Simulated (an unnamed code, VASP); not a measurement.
## Two plane-wave programs on Yb2TaGa6

File POSCAR:

```
Yb2TaGa6
1.0
    0.0000000000      4.3723220000      4.3723220000
    4.3723220000      0.0000000000      4.3723220000
    4.3723220000      4.3723220000      0.0000000000
Ta Ga Yb
1 6 2
Direct
    0.5000000000      0.5000000000      0.5000000000
    0.7812000000      0.2188000000      0.2188000000
    0.2188000000      0.7812000000      0.2188000000
    0.2188000000      0.7812000000      0.7812000000
    0.7812000000      0.2188000000      0.7812000000
    0.2188000000      0.2188000000      0.7812000000
    0.7812000000      0.7812000000      0.2188000000
    0.2500000000      0.2500000000      0.2500000000
    0.7500000000      0.7500000000      0.7500000000
```

Contents of INCAR.step1:

```
PREC = Accurate
ENCUT = 520
ISMEAR = 0
SIGMA = 0.1375
LREAL = F
LASPH = T
NELM = 150
LMAXMIX = 6
LDAU = T
LDAUTYPE = 2
LDAUL = -1 -1 3
LDAUU = 0 0 6.95
LDAUJ = 0 0 0
NBANDS = 78
GGA = PE
ALGO = Normal
EDIFF = 1E-4
LWAVE = T
LCHARG = F
```

File INCAR.step2:

```
PREC = Accurate
ENCUT = 520
EDIFF = 1E-7
ISMEAR = 0
SIGMA = 0.1375
LREAL = F
LASPH = T
NELM = 150
ALGO = Normal
ISIF = 2
LWAVE = F
LCHARG = T
LMAXMIX = 6
LDAU = T
LDAUTYPE = 2
LDAUL = -1 -1 3
LDAUU = 0 0 6.95
LDAUJ = 0 0 0
LDAUPRINT = 1
METAGGA = R2SCAN
LMIXTAU = T
LELF = T
LVHAR = T
NBANDS = 78
ISTART = 1
```

File KPOINTS:

```
Automatic mesh
0
Gamma
  5 5 5
```

Input for the unnamed code:

```yaml
crystal:
  lattice:
    - [0.0, 4.372322, 4.372322]
    - [4.372322, 0.0, 4.372322]
    - [4.372322, 4.372322, 0.0]
  atoms:
    - { symbol: Ta, position: [0.5, 0.5, 0.5] }
    - { symbol: Ga, position: [0.7812, 0.2188, 0.2188] }
    - { symbol: Ga, position: [0.2188, 0.7812, 0.2188] }
    - { symbol: Ga, position: [0.2188, 0.7812, 0.7812] }
    - { symbol: Ga, position: [0.7812, 0.2188, 0.7812] }
    - { symbol: Ga, position: [0.2188, 0.2188, 0.7812] }
    - { symbol: Ga, position: [0.7812, 0.7812, 0.2188] }
    - { symbol: Yb, position: [0.25, 0.25, 0.25] }
    - { symbol: Yb, position: [0.75, 0.75, 0.75] }
kpoints:
  mp_grid: { grid: [5, 5, 5], shift: [0, 0, 0] }
  band_path:
    path:
      - [0.0, 0.0, 0.0]
      - [0.5, 0.0, 0.5]
      - [0.625, 0.25, 0.625]
      - [0.375, 0.375, 0.75]
      - [0.0, 0.0, 0.0]
      - [0.5, 0.5, 0.5]
      - [0.5, 0.25, 0.75]
      - [0.5, 0.0, 0.5]
    npoints: 8
magnetization:
  spin_polarized: false
scf:
  occupations: { method: gaussian, width: 0.1375 }
  lower_state_search: "off"
  max_iter: 200
hamiltonian:
  pseudopotentials: { kind: paw }
  xc: r2scan
  hubbard:
    projectors: all-electron-ortho-atomic
    sites: [{ species: Yb, l: f, u_eff: 6.95 }]
basis:
  ecutwfc: 500
  fft_grid_basis: typed
output:
  forces: true
  stress: true
  eigenvalues: true
  bader: true
  populations: true
  elf: true
  write_potential: true
  volumetric_format: npy
  dos:
    e_range: [-12, 8]
    de: 0.05
    projected: { site_lists: { Ga: [Ga], Ta: [Ta], Yb: [Yb] } }
checkpoint:
  read: saved_state
```

Alike in both runs: task single point; functional r2SCAN; k mesh 5 × 5 × 5; occupations gaussian, width 0.1375 eV; no spin polarisation; Hubbard terms Yb f U = 6.95 eV.

|  | VASP | unnamed code |
| --- | --- | --- |
| version | VASP 6.6.1 | unnamed code |
| potentials or method | VASP PAW PBE potentials, release 64 (Ta_pv, Ga_d, Yb) | PAW plane waves |
| plane-wave cutoff (eV) | 520 | 500 |
| valence electrons in the cell | 137 | 139 |

```csv
,VASP,unnamed code,unnamed code less VASP
pressure (GPa),7.7,8.0,+0.24
rms of the force components (eV/Å),0.563,0.560,-0.0032
```

VASP's potentials were made for PBE, not for r2SCAN. The programs project onto different local orbitals, so the same U acts differently, and such runs can settle in different states. Atom by atom the forces differ by 0.003 eV/Å (rms over components). VASP's potentials hold 137 valence electrons a cell and the unnamed code's 139, so a difference there can come from the potentials and not from the codes. The unnamed code's warnings: filled band counts differ across k points.

Spin-orbit coupling is off throughout.
